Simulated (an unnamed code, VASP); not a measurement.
**Sr2TlO3 in VASP and in the unnamed code**

```
CELL_PARAMETERS angstrom
3.66849 0.00000 0.00000
-1.83425 3.17701 0.00000
0.00000 0.00000 17.83442
ATOMIC_POSITIONS crystal
Sr 0.33333 0.66667 0.91564
Sr 0.66667 0.33333 0.41564
Sr 0.66667 0.33333 0.08436
Sr 0.33333 0.66667 0.58436
Tl 0.00000 0.00000 0.25000
Tl 0.00000 0.00000 0.75000
O 0.00000 0.00000 0.50000
O 0.00000 0.00000 0.00000
O 0.33333 0.66667 0.33699
O 0.66667 0.33333 0.83699
O 0.66667 0.33333 0.66301
O 0.33333 0.66667 0.16301
```

Alike in both runs: functional PBE; k mesh 12 × 12 × 2; occupations gaussian, width 0.1 eV; no spin polarisation.

The unnamed code relaxed the structure, and its values are those at the end. VASP's run is a single point on that final structure, the one shown.

```csv
,VASP,unnamed code
version,VASP 6.6.1,unnamed code
potentials or method,"VASP PAW PBE potentials, release 64 (Sr_sv, Tl_d, O)","scalar-relativistic, plane waves, PAW"
plane-wave cutoff (eV),600,420
valence electrons in the cell,102,102
```

The unnamed code gave:

- gap on the k mesh at the Fermi level (eV): none
- pressure (GPa): 0.0
- rms of the force components (eV/Å): 0.001

Which values does VASP return?

gap on the k mesh at the Fermi level (eV): none; pressure (GPa): 0.3; rms of the force components (eV/Å): 0.011.

A gap of «none» marks a metal or a gap that the smearing closes.

Spin-orbit coupling is off throughout.

How long it took:

- unnamed code: 146 s of wall time on 1 thread of an Arm Neoverse V1, started by `dft run input.yaml --threads 1 --pin off --max-ram 2560MiB --backend cpu --events-out ev --progress --plain --runs-dir out`.

Each run was timed once on a shared host, so it is rough. The unnamed code's time covers its whole relaxation, of 4 steps. The unnamed code was a development build.
